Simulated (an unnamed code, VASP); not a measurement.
ZnO in VASP and in the unnamed code

Contents of INCAR:

```
SYSTEM = ZnO
PREC     = Accurate       ! precision mode
ENCUT    = 600            ! plane-wave cutoff, eV
EDIFF    = 1E-7           ! SCF threshold, eV
ISMEAR   = -1             ! smearing method
SIGMA    = 0.02           ! smearing width, eV
LREAL    = .False.        ! projectors in reciprocal space
LASPH    = .True.         ! aspherical terms in the spheres
NELM     = 80             ! most SCF steps
ALGO     = Normal         ! electronic algorithm
ISIF     = 3              ! what is computed and relaxed
LWAVE    = .False.        ! write WAVECAR
LCHARG   = .False.        ! write CHGCAR
GGA      = PE             ! functional
IBRION   = 2              ! ionic algorithm
NSW      = 60             ! ionic steps
EDIFFG   = -0.005         ! ionic threshold
```

Contents of KPOINTS:

```
regular mesh
0
Gamma
  12 12 7
  0 0 0
```

POSCAR

```
ZnO
1.0
    3.0550650385      0.0000000000      0.0000000000
   -1.5275325192      2.6457639335      0.0000000000
    0.0000000000      0.0000000000      4.9797560127
Zn O
2 2
Direct
    0.3333333333      0.6666666667      0.0000000000
    0.6666666667      0.3333333333      0.5000000000
    0.3333333333      0.6666666667      0.3760000000
    0.6666666667      0.3333333333      0.8760000000
```

Input for the unnamed code:

```yaml
crystal:
  lattice:
    - [3.0550650385, 0.0, 0.0]
    - [-1.5275325192, 2.6457639335, 0.0]
    - [0.0, 0.0, 4.9797560127]
  atoms:
    - { symbol: Zn, position: [0.3333333333, 0.6666666667, 0.0] }
    - { symbol: Zn, position: [0.6666666667, 0.3333333333, 0.5] }
    - { symbol: O, position: [0.3333333333, 0.6666666667, 0.376] }
    - { symbol: O, position: [0.6666666667, 0.3333333333, 0.876] }
kpoints:
  mp_grid: { grid: [12, 12, 7] }
scf:
  occupations: { method: fermi_dirac, width: 0.02 }
hamiltonian:
  xc: pbe
  pseudopotentials: { kind: paw }
output:
  forces: true
  stress: true
  write_density: true
  write_potential: true
  elf: true
  volumetric_format: npy
relax:
  f_tol: 0.005
  max_steps: 40
  cell: {}
```

Alike in both runs: task relaxation of cell and atoms; functional PBE; k mesh 12 × 12 × 7; occupations fermi-dirac, width 0.02 eV; no spin polarisation.

```csv
,VASP,unnamed code
version,VASP 6.6.1,unnamed code
potentials or method,"VASP PAW PBE potentials, release 64 (Zn, O)","PAW with the unnamed code's default frozen-core files, scalar-relativistic"
plane-wave cutoff (eV),600,420
valence electrons in the cell,36,36
```

```csv
,VASP,unnamed code,unnamed code less VASP
"gap on the k mesh at the Fermi level, each at its own relaxed structure (eV)",0.72,0.74,+0.027
relaxed volume (Å³/atom),12.41,12.32,-0.087
relaxed length of the cell vector where the two differ most in proportion (Å),5.307,5.294,-0.0131
```

Noted on VASP's run: the volume moved by over 15 %.

Cost of the runs:

- unnamed code: 27 s of wall time on 3 threads of an Arm Neoverse V1, started by `dft run input.yaml --threads 3 --pin off --max-ram 8192MiB --backend cpu --events-out ev --progress --plain --runs-dir out`.

Each run was timed once on a shared host, so it is rough. The unnamed code's time covers its whole relaxation, of 9 steps. The unnamed code was a development build.
